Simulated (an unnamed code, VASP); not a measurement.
# SiO2 in VASP and in the unnamed code

```
CELL_PARAMETERS angstrom
4.67161 -0.73762 0.00000
-2.97460 4.41454 0.00000
0.00000 0.00000 5.42262
ATOMIC_POSITIONS crystal
Si 0.46625 0.00000 0.66667
Si 0.00000 0.46625 0.33333
Si 0.53375 0.53375 0.00000
O 0.27371 0.41019 0.22002
O 0.58981 0.86351 0.88669
O 0.13649 0.72629 0.55335
O 0.41019 0.27371 0.77998
O 0.86351 0.58981 0.11331
O 0.72629 0.13649 0.44665
```

Change from the starting cell: engineering shear strain xy -0.3000, equal normal strain along x and y -0.0500.

Alike in both runs: task single point; functional PBE; dispersion D3(BJ); k mesh 6 × 6 × 4; occupations gaussian, width 0.05 eV; no spin polarisation.

|  | VASP | unnamed code |
| --- | --- | --- |
| version | VASP 6.6.1 | unnamed code |
| potentials or method | VASP PAW PBE potentials, release 64 (Si, O) | scalar-relativistic, plane waves, PAW |
| plane-wave cutoff (eV) | 600 | 520 |
| valence electrons in the cell | 48 | 48 |

```csv
,VASP,unnamed code,unnamed code less VASP
gap on the k mesh at the Fermi level (eV),5.25,5.26,+0.006
least direct gap on the mesh (eV),5.67,5.67,+0.001
pressure (GPa),37.2,37.7,+0.49
"traceless stress, the component that is largest in VASP (GPa)",47.77,47.84,+0.074
rms of the force components (eV/Å),5.986,6.047,+0.0606
```

Atom by atom the forces differ by 0.080 eV/Å (rms over components). Both programs put the cell under a high pressure, so it lies far from rest at this level.

Cost of the runs:

|  | VASP | unnamed code |
| --- | --- | --- |
| wall time | not given | 43 s |
| run on | 1 core | 2 threads |
| processor | virtual AMD Turin | Arm Neoverse N1 |
| launch command | `mpirun -np 1 vasp_std > vasp.out` | `dft run input.yaml --threads 2 --pin off --max-ram 4096MiB --backend cpu --events-out ev --progress --plain --runs-dir out` |

Each run was timed once on a shared host, so it is rough. A run may also have computed things that aren't shown. The unnamed code was a development build.
